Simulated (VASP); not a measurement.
# LiNbO3 (R3c) in VASP: a series of runs

LiNbO3 is run at these levels: PBE; tasks: single point.

All numbers are computed with VASP 6.6.1; they aren't measurements. Logs are shortened: lines on timing, memory, paths and dates and some standing lists are left out, and cuts for length are marked.

### Step 1. The cell of the first run

Symmetry: R3c, No. 161, trigonal system. Conventional cell: a = 5.296 Å, b = 5.296 Å, c = 14.534 Å, α = 90.00°, β = 90.00°, γ = 120.00°. Within 2.8 Å of Li (site symmetry 3) lie 6 O at 2.13 to 2.33 Å. Within 2.6 Å of Nb (site symmetry 3) lie 6 O at 1.93 to 2.22 Å. Within 2.6 Å of O (site symmetry 1) lie 2 Nb at 1.93 to 2.22 Å and 2 Li at 2.13 to 2.33 Å.

### Step 2. Single point, PBE (11.77 Å³/atom)

Input file INCAR:

```
PREC     = Accurate       # precision mode
ENCUT    = 520            # plane-wave cutoff, eV
EDIFF    = 1E-6           # SCF threshold, eV
ISMEAR   = 0              # smearing method
SIGMA    = 0.05           # smearing width, eV
LREAL    = F              # projectors in reciprocal space
LASPH    = T              # aspherical terms in the spheres
NELM     = 80             # most SCF steps
ALGO     = Normal         # electronic algorithm
ISIF     = 2              # what is computed and relaxed
LWAVE    = F              # write WAVECAR
LCHARG   = F              # write CHGCAR
GGA      = PE             # functional
NBANDS   = 45             # bands
```

Input file KPOINTS:

```
regular mesh
0
Gamma
  6 6 6
```

Input file POSCAR:

```
LiNbO3
1.0
    2.6482182834      1.5289495388      4.8448270756
   -2.6482182834      1.5289495388      4.8448270756
    0.0000000000     -3.0578990776      4.8448270756
Li Nb O
2 2 6
Direct
    0.2815913687      0.2815913687      0.2815913687
    0.7815913687      0.7815913687      0.7815913687
    0.0004900497      0.0004900497      0.0004900497
    0.5004900497      0.5004900497      0.5004900497
    0.1104619503      0.3580262714      0.7211003599
    0.7211003599      0.1104619503      0.3580262714
    0.3580262714      0.7211003599      0.1104619503
    0.2211003599      0.8580262714      0.6104619503
    0.8580262714      0.6104619503      0.2211003599
    0.6104619503      0.2211003599      0.8580262714
```

Potentials or basis: VASP PAW PBE potentials, release 64 (Li_sv, Nb_sv, O).

On the command line:

```bash
$ cat potpaw_PBE.64/Li_sv/POTCAR potpaw_PBE.64/Nb_sv/POTCAR potpaw_PBE.64/O/POTCAR > POTCAR
$ mpirun -np 1 vasp_std > vasp.out
```

OUTCAR:

```text
PREC = Accurate
   ENCUT = 520
   EDIFF = 1E-6
   ISMEAR = 0
   LREAL = F
   LASPH = T
   NELM = 80
   ISIF = 2
   GGA = PE

 ion  position               nearest neighbor table
   1  0.282  0.282  0.282-   9 2.13  10 2.13   8 2.13
   2  0.782  0.782  0.782-   5 2.13   6 2.13   7 2.13
   3  0.000  0.000  0.000-   7 1.93   6 1.93   5 1.93  10 2.22   8 2.22   9 2.22
   4  0.500  0.500  0.500-   8 1.93  10 1.93   9 1.93   6 2.22   7 2.22   5 2.22
   5  0.110  0.358  0.721-   3 1.93   2 2.13   4 2.22
   6  0.721  0.110  0.358-   3 1.93   2 2.13   4 2.22
   7  0.358  0.721  0.110-   3 1.93   2 2.13   4 2.22
   8  0.221  0.858  0.610-   4 1.93   1 2.13   3 2.22
   9  0.858  0.610  0.221-   4 1.93   1 2.13   3 2.22
  10  0.610  0.221  0.858-   4 1.93   1 2.13   3 2.22

  LATTYP: Found a trigonal (rhomboedric) cell.
 ALAT       =     5.7291444528
 COS(alpha) =     0.5726752868

  Lattice vectors:

 A1 = (   2.6482182834,   1.5289495388,   4.8448270756)
 A2 = (  -2.6482182834,   1.5289495388,   4.8448270756)
 A3 = (   0.0000000000,  -3.0578990776,   4.8448270756)

Analysis of symmetry for initial positions (statically):
=====================================================================
 Subroutine PRICEL returns:
 Original cell was already a primitive cell.

 Routine SETGRP: Setting up the symmetry group for a
 trigonal (rhombohedral) supercell.

 Subroutine GETGRP returns: Found  6 space group operations
 (whereof  3 operations were pure point group operations)
 out of a pool of 12 trial point group operations.

The static configuration has the point symmetry C_3 .
 The point group associated with its full space group is C_3v.

Analysis of symmetry for dynamics (positions and initial velocities):
=====================================================================
 Subroutine PRICEL returns:
 Original cell was already a primitive cell.

 Routine SETGRP: Setting up the symmetry group for a
 trigonal (rhombohedral) supercell.

 Subroutine GETGRP returns: Found  6 space group operations
 (whereof  3 operations were pure point group operations)
 out of a pool of 12 trial point group operations.

The dynamic configuration has the point symmetry C_3 .
 The point group associated with its full space group is C_3v.

 Subroutine INISYM returns: Found  6 space group operations
 (whereof  3 operations are pure point group operations),
 and found     1 'primitive' translations

----------------------------------------------------------------------------------------

                                     Primitive cell

  volume of cell :     117.7000

  direct lattice vectors                    reciprocal lattice vectors
     2.648218283  1.528949539  4.844827076     0.188806188  0.109007304  0.068801905
    -2.648218283  1.528949539  4.844827076    -0.188806188  0.109007304  0.068801905
     0.000000000 -3.057899078  4.844827076     0.000000000 -0.218014607  0.068801905

  length of vectors
     5.729144453  5.729144453  5.729144453     0.228613366  0.228613366  0.228613366

  position of ions in fractional coordinates (direct lattice)
     0.281591369  0.281591369  0.281591369
     0.781591369  0.781591369  0.781591369
     0.000490050  0.000490050  0.000490050
     0.500490050  0.500490050  0.500490050
     0.110461950  0.358026271  0.721100360
     0.721100360  0.110461950  0.358026271
     0.358026271  0.721100360  0.110461950
     0.221100360  0.858026271  0.610461950
     0.858026271  0.610461950  0.221100360
     0.610461950  0.221100360  0.858026271

  ion indices of the primitive-cell ions
   primitive index   ion index
                 1           1
                 2           2
                 3           3
                 4           4
                 5           5
                 6           6
                 7           7
                 8           8
                 9           9
                10          10

----------------------------------------------------------------------------------------

 KPOINTS: regular mesh

Automatic generation of k-mesh.
 Grid dimensions read from file:
 generate k-points for:    6    6    6

 Generating k-lattice:

  Cartesian coordinates                     Fractional coordinates (reciprocal lattice)
     0.031467698  0.018167884  0.011466984     0.166666667 -0.000000000 -0.000000000
    -0.031467698  0.018167884  0.011466984    -0.000000000  0.166666667 -0.000000000
     0.000000000 -0.036335768  0.011466984    -0.000000000 -0.000000000  0.166666667

  Length of vectors
     0.038102228  0.038102228  0.038102228

  Shift w.r.t. Gamma in fractional coordinates (k-lattice)
     0.000000000  0.000000000  0.000000000

 Subroutine IBZKPT returns following result:
 ===========================================

 Found     32 irreducible k-points:

 Following reciprocal coordinates:
            Coordinates               Weight
  0.000000  0.000000  0.000000      1.000000
  0.166667 -0.000000  0.000000      6.000000
  0.333333  0.000000  0.000000      6.000000
  0.500000  0.000000  0.000000      3.000000
  0.166667  0.166667  0.000000      6.000000
  0.333333  0.166667  0.000000     12.000000
[... 16 lines left out ...]
  0.500000  0.500000  0.166667      6.000000
 -0.333333  0.500000  0.166667     12.000000
 [... further k-points ...]
   k-points           NKPTS =     32   k-points in BZ     NKDIM =     32   number of bands    NBANDS=     45
   number of dos      NEDOS =    301   number of ions     NIONS =     10
   total plane-waves  NPLWV = 110592
   dimension x,y,z NGX =    48 NGY =   48 NGZ =   48
   dimension x,y,z NGXF=    96 NGYF=   96 NGZF=   96
   ions per type =               2   2   6
   NGX,Y,Z   is equivalent  to a cutoff of  13.93, 13.93, 13.93 a.u.
   NGXF,Y,Z  is equivalent  to a cutoff of  27.86, 27.86, 27.86 a.u.
 SYSTEM =  unknown system
   PREC   = accura    normal or accurate (medium, high low for compatibility)
   ISTART =      0    job   : 0-new  1-cont  2-samecut
   ICHARG =      2    charge: 1-file 2-atom 10-const
   ISPIN  =      1    spin polarized calculation?
   LNONCOLLINEAR =      F non collinear calculations
   LSORBIT =      F    spin-orbit coupling
   LASPH  =      T    aspherical Exc in radial PAW
   ENCUT  =  520.0 eV  38.22 Ry    6.18 a.u.  10.65 10.65 10.65*2*pi/ulx,y,z
   NELM   =     80;   NELMIN=  2; NELMDL= -5     # of ELM steps
   EDIFF  = 0.1E-05   stopping-criterion for ELM
   LREAL  =      F    real-space projection
   EDIFFG = 0.1E-04   stopping-criterion for IOM
   NSW    =      0    number of steps for IOM
   IBRION =     -1    ionic relax: 0-MD 1-quasi-New 2-CG
   NFREE  =      0    steps in history (QN), initial steepest desc. (CG)
   ISIF   =      2    stress and relaxation
   ISYM   =      2    0-nonsym 1-usesym 2-fastsym
   POTIM  = 0.5000    time-step for ionic-motion
   TEBEG  =    0.0;   TEEND  =   0.0 temperature during run
   PSTRESS=    0.0 pullay stress
   NELECT =      68.0000    total number of electrons
   NUPDOWN=      -1.0000    fix difference up-down
   EMIN   =  10.00;   EMAX   =-10.00  energy-range for DOS
   EFERMI =   0.00;   METHOD = LEGACY
   ISMEAR =     0;   SIGMA  =   0.05  broadening in eV -4-tet -1-fermi 0-gaus
   EFERMI_NEDOS =   21; number of points for ismear=-14 and -15
   IALGO  =     38    algorithm
   IMIX   =      4    mixing-type and parameters
     AMIX     =   0.40;   BMIX     =  1.00
     AMIX_MAG =   1.60;   BMIX_MAG =  1.00
  volume/ion in A,a.u.               =      11.77        79.43
  Fermi-wavevector in a.u.,A,eV,Ry     =   1.363491  2.576625 25.294700  1.859108
  Thomas-Fermi vector in A             =   2.489889
   LORBIT       =      0    0 simple, 1 ext, 2 COOP (PROOUT), +10 PAW based schemes
   GGA     = PE    functional components
   LHFCALC =     F    Hartree Fock is set to
   AEXX    =    0.0000 exact exchange contribution
   IVDW    =     0    specifies the selected vdW correction
   LEPSILON=     F    determine dielectric tensor
   LRPA    =     F    only Hartree local field effects (RPA)
 non-spin polarized calculation
 Gauss-broadening in eV      SIGMA  =   0.05
  energy-cutoff  :      520.00
  volume of cell :      117.70
 maximum number of plane-waves:      3180
 NGX is ok and might be reduce to    48

 number of electron      68.0000003 magnetization

 Free energy of the ion-electron system (eV)
  ---------------------------------------------------
  ext. energy  EPLUGINS =         0.00000000
  ---------------------------------------------------
  free energy    TOTEN  =       -79.66969195 eV

  energy without entropy =      -79.66969195  energy(sigma->0) =      -79.66969195

 E-fermi :   2.9501     XC(G=0): -10.2864

 val. band max:        2.6943146717   @ k =   0.0000   0.0000   0.0000
 cond. band min:       5.9098123278   @ k =   0.5000   0.3333   0.0000
 fundamental gap:      3.2154976561
 Fermi energy:         2.9500860480

 k-point     1 :       0.0000    0.0000    0.0000
  band No.  band energies     occupation
      1     -51.9024      2.00000
      2     -51.8939      2.00000
      3     -40.1613      2.00000
      4     -40.1599      2.00000
      5     -28.0468      2.00000
      6     -28.0468      2.00000
[... 37 lines left out ...]
     44      11.4990      0.00000
     45      11.5000      0.00000

 k-point     2 :       0.1667   -0.0000    0.0000
  band No.  band energies     occupation
      1     -51.9018      2.00000
      2     -51.8945      2.00000
      3     -40.1613      2.00000
      4     -40.1599      2.00000
      5     -28.0412      2.00000
      6     -28.0405      2.00000
[... 37 lines left out ...]
     44      11.3897      0.00000
     45      11.4331      0.00000

 k-point     3 :       0.3333    0.0000    0.0000
  band No.  band energies     occupation
      1     -51.9003      2.00000
      2     -51.8960      2.00000
      3     -40.1610      2.00000
      4     -40.1602      2.00000
      5     -28.0252      2.00000
      6     -28.0231      2.00000
[... 997 lines left out ...]
     44      11.2799      0.00000
     45      11.9045      0.00000

 k-point    24 :      -0.3333    0.5000    0.1667
  band No.  band energies     occupation
      1     -51.8989      2.00000
      2     -51.8974      2.00000
      3     -40.1608      2.00000
      4     -40.1605      2.00000
      5     -28.0470      2.00000
      6     -28.0459      2.00000
[... 37 lines left out ...]
     44      11.1780      0.00000
     45      12.4093      0.00000

 [... further k-points ...]
[... 5 lines left out ...]
  --------------------------------------------------------------------------------------
  -------------------------------------------------------------------------------------
  Total       -9.4010120     -9.4010120     -9.7058777      0.0000000     -0.0000000      0.0000000
  in kB     -127.9701646   -127.9701646   -132.1201126      0.0000000     -0.0000000      0.0000000
  external PRESSURE =    -129.3534806 kB  Pullay stress =       0.0000000 kB

 VOLUME and BASIS-vectors are now :
 -----------------------------------------------------------------------------
  energy-cutoff  :      520.00
  volume of cell :      117.70
      direct lattice vectors                 reciprocal lattice vectors
     2.648218283  1.528949539  4.844827076     0.188806188  0.109007304  0.068801905
    -2.648218283  1.528949539  4.844827076    -0.188806188  0.109007304  0.068801905
     0.000000000 -3.057899078  4.844827076     0.000000000 -0.218014607  0.068801905

 POSITION                                       TOTAL-FORCE (eV/Angst)
 -----------------------------------------------------------------------------------
      0.00000      0.00000      4.09278         0.000000      0.000000      0.016766
      0.00000      0.00000     11.36003         0.000000      0.000000      0.016766
      0.00000      0.00000      0.00712         0.000000      0.000000      0.755181
      0.00000      0.00000      7.27436         0.000000      0.000000      0.755181
     -0.65560     -1.48876      5.76335         0.533547     -0.659610     -0.257316
      1.61710      0.17661      5.76335         0.304466      0.791871     -0.257316
     -0.96150      1.31215      5.76335        -0.838013     -0.132260     -0.257316
     -1.68672     -0.21680      8.18576         0.838013     -0.132260     -0.257316
      0.65560      1.56914      8.18576        -0.533547     -0.659610     -0.257316
      1.03111     -1.35234      8.18576        -0.304466      0.791871     -0.257316
 -----------------------------------------------------------------------------------
    total drift:                               -0.000000      0.000000     -0.001042

  FREE ENERGIE OF THE ION-ELECTRON SYSTEM (eV)
  ---------------------------------------------------
  free  energy   TOTEN  =       -79.6696919531 eV

  energy  without entropy=      -79.6696919531  energy(sigma->0) =      -79.66969195
```

Run time: 2.8 min. Hardware: 1 thread of AMD EPYC 9R45 (Zen 5), shared host; peak memory 0.35 GiB.

Results:

```
Free energy            : -79.6697 eV
Largest force          : 0.887 eV/Å
Band gap on the k mesh : 3.22 eV (least direct gap 3.23 eV)
```

Forces on the atoms (eV/Å):
```
Li   0.000  0.000  0.017
Li   0.000  0.000  0.017
Nb   0.000  0.000  0.755
Nb   0.000  0.000  0.755
O    0.534 -0.660 -0.257
O    0.304  0.792 -0.257
O   -0.838 -0.132 -0.257
O    0.838 -0.132 -0.257
O   -0.534 -0.660 -0.257
O   -0.304  0.792 -0.257
```

Caveat: the cutoff is under 1.25 times the usual one of these potentials, so pressure, stress and relaxed cells hold a basis-set (Pulay) error. A k mesh can miss the band edges.

(Continued in part 2 of 2.)
